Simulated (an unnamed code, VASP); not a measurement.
Si: VASP beside the unnamed code

File INCAR:

```
  PREC = Accurate
  ENCUT = 520
  EDIFF = 1E-6
  ISMEAR = 0
  SIGMA = 0.05
  LREAL = F
  LASPH = T
  NELM = 80
  ALGO = Normal
  ISIF = 2
  LWAVE = F
  LCHARG = F
  NBANDS = 16
```

The input KPOINTS:

```
regular mesh
0
Gamma
  10 10 6
```

POSCAR

```
Si
1.0
    0.0000000000     -2.7007989451     -2.7007989451
    0.0000000000      2.7007989451     -2.7007989451
    5.2757406594      0.0000000000      0.0000000000
Si
4
Direct
    0.5000000000      0.5000000000     -0.0122186067
    0.0000000000      0.0000000000      0.5122186067
    0.0000000000      0.5000000000      0.2500000000
    0.5000000000      0.0000000000      0.7500000000
```

Input for the unnamed code:

```yaml
crystal:
  lattice:
    - [0.0, -2.7007989451, -2.7007989451]
    - [0.0, 2.7007989451, -2.7007989451]
    - [5.2757406594, 0.0, 0.0]
  atoms:
    - { symbol: Si, position: [0.5, 0.5, -0.0122186067] }
    - { symbol: Si, position: [0.0, 0.0, 0.5122186067] }
    - { symbol: Si, position: [0.0, 0.5, 0.25] }
    - { symbol: Si, position: [0.5, 0.0, 0.75] }
basis:
  ecutwfc: 420
kpoints:
  mp_grid: { grid: [10, 10, 6] }
hamiltonian:
  xc: lda
  pseudopotentials: { kind: paw, paw: { folder: soft_1 } }
scf:
  occupations: { method: gaussian, width: 0.05 }
output:
  forces: true
  stress: true
  eigenvalues: true
```

Change from the starting cell: mode 6 frozen in at -0.066 Å, normal strain along x -0.0233.

Alike in both runs: task single point; functional LDA; k mesh 10 × 10 × 6; occupations gaussian, width 0.05 eV; no spin polarisation.

|  | VASP | unnamed code |
| --- | --- | --- |
| version | VASP 6.6.1 | unnamed code |
| potentials or method | VASP PAW LDA potentials, release 64 (Si), cutoff 520 eV | scalar-relativistic, plane waves, PAW |
| valence electrons in the cell | 16 | 16 |

```csv
,VASP,unnamed code,unnamed code less VASP
gap on the k mesh at the Fermi level (eV),0.24,0.25,+0.002
least direct gap on the mesh (eV),0.38,0.38,+0.003
pressure (GPa),2.6,2.6,-0.07
"traceless stress, the component that is largest in VASP (GPa)",1.09,1.09,0.000
rms of the force components (eV/Å),0.465,0.465,-0.0001
```

LDA's correlation is that of Perdew and Zunger in VASP and of Perdew and Wang (1992) in the unnamed code. Atom by atom the forces differ by 0.000 eV/Å (rms over components).

Cost of the runs:

- unnamed code: 16 s of wall time on 1 thread of an Arm Neoverse N1, started by `dft run input.yaml --threads 1 --pin off --max-ram 2048MiB --backend cpu --events-out ev --progress --plain --runs-dir out`.

Each time is that of a single run on a host shared with other jobs, which can slow it. A time includes anything else that the run computed. The unnamed code was a development build.
